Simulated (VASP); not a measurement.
A run of VASP 6.6.1 is set up as follows.

The input INCAR:

```
ALGO = Normal ; EDIFF = 1E-6
ENCUT = 520 ; GGA = PS
ISIF = 2 ; ISMEAR = 0
ISPIN = 2 ; LASPH = T
LCHARG = F ; LORBIT = 11
LREAL = F ; LWAVE = F
MAGMOM = 3.24 3.24 3.24 3.24 ; NBANDS = 22
NELM = 150 ; PREC = Accurate
SIGMA = 0.05
```

KPOINTS

```
k-points
0
Gamma
  4 4 4
```

Contents of POSCAR:

```
N
1.0
    5.8493571874      0.0000000000      0.0438701789
    0.0000000000      5.8493571874      0.0000000000
    0.0438701789      0.0000000000      5.8493571874
N
4
Direct
    0.0000638858      0.0000638858      0.0000638858
    0.4999361142      0.9999361142      0.5000638858
    0.5000638858      0.4999361142      0.9999361142
    0.9999361142      0.5000638858      0.4999361142
```

Potentials or basis: VASP PAW PBE potentials, release 64 (N).

Run with:

```bash
$ cat potpaw_PBE.64/N/POTCAR > POTCAR
$ mpirun -np 1 vasp_std > vasp.out
```

(1) Predict the site moments.

(2) Estimate the net moment.

(3) What does it give for the band gap on the k mesh?

Results:

(1) N +1.94 μB.

(2) 12.00 μB per cell.

(3) 3.33 eV.

Caveat: the cell differs from its parent crystal (strain +0.0150 x Voigt [0, 0, 0, 0, 1, 0]); the nearest neighbours stand farther apart than a usual bond.

Timing: the PBEsol single point behind this (4 atoms in its input) took 1.8 min (wall time) on one MPI rank of Intel Xeon 6975P-C (Granite Rapids). The host was shared with other jobs.
